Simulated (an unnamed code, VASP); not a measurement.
# C: VASP beside the unnamed code

Contents of INCAR:

```
SYSTEM = C
PREC = Accurate ; ENCUT = 1300
EDIFF = 1E-6 ; ISMEAR = 0
SIGMA = 0.05 ; LREAL = .FALSE.
LASPH = .TRUE. ; NELM = 120
ALGO = Normal ; ISIF = 2
LWAVE = .FALSE. ; LCHARG = .FALSE.
GGA = CA ; NBANDS = 11
GGA_COMPAT = .FALSE.
```

Contents of KPOINTS:

```
regular mesh
0
G
  12 12 12
  0 0 0
```

The input POSCAR:

```
C
1.0
    0.0000000000      1.7650008455      1.8521918873
    1.7650008455      0.0000000000      1.8521918873
    1.7650008455      1.7650008455      0.0000000000
C
2
Direct
    0.5000000000      0.5000000000      0.5000000000
    0.7500000000      0.7500000000      0.7500000000
```

Input for the unnamed code:

```yaml
crystal:
  lattice:
    - [0.0, 1.7650008455, 1.8521918873]
    - [1.7650008455, 0.0, 1.8521918873]
    - [1.7650008455, 1.7650008455, 0.0]
  atoms:
    - { symbol: C, position: [0.5, 0.5, 0.5] }
    - { symbol: C, position: [0.75, 0.75, 0.75] }
basis:
  ecutwfc: 520.0
kpoints:
  mp_grid: { grid: [12, 12, 12] }
hamiltonian:
  xc: lda
  pseudopotentials: { kind: paw, paw: { folder: soft_1 } }
scf:
  occupations: { method: gaussian, width: 0.05 }
output:
  forces: true
  stress: true
  eigenvalues: true
  write_density: true
  write_potential: true
  elf: true
  volumetric_format: npy
```

Alike in both runs: task single point; functional LDA; k mesh 12 × 12 × 12; occupations gaussian, width 0.05 eV; no spin polarisation.

|  | VASP | unnamed code |
| --- | --- | --- |
| version | VASP 6.6.1 | unnamed code |
| potentials or method | VASP PAW LDA potentials, release 64 (C_h) | scalar-relativistic, plane waves, PAW |
| plane-wave cutoff (eV) | 1300 | 520 |
| valence electrons in the cell | 8 | 8 |

```tsv
	VASP	unnamed code	unnamed code less VASP
gap on the k mesh at the Fermi level (eV)	3.48	3.49	+0.006
least direct gap on the mesh (eV)	5.07	5.07	-0.002
pressure (GPa)	-19.2	-20.1	-0.88
traceless stress, the component that is largest in VASP (GPa)	-30.62	-30.64	-0.015
```

The unnamed code warns that its potentials were made for another functional, while VASP's fit it. LDA's correlation is that of Perdew and Zunger in VASP and of Perdew and Wang (1992) in the unnamed code.

Run times:

|  | VASP | unnamed code |
| --- | --- | --- |
| wall time | not given | 1.6 s |
| run on | 1 core | 1 thread |
| processor | AMD EPYC 9R45 (Zen 5) | Arm Neoverse V2 |
| launch command | `mpirun -np 1 vasp_std > vasp.out` | `dft run input.yaml --threads 1 --pin off --max-ram 2048MiB --backend cpu --events-out ev --progress --plain --runs-dir out` |

Each run was timed once on a shared host, so it is rough. A run may also have computed things that aren't shown. The unnamed code was a development build. These times show the scale of the cost.
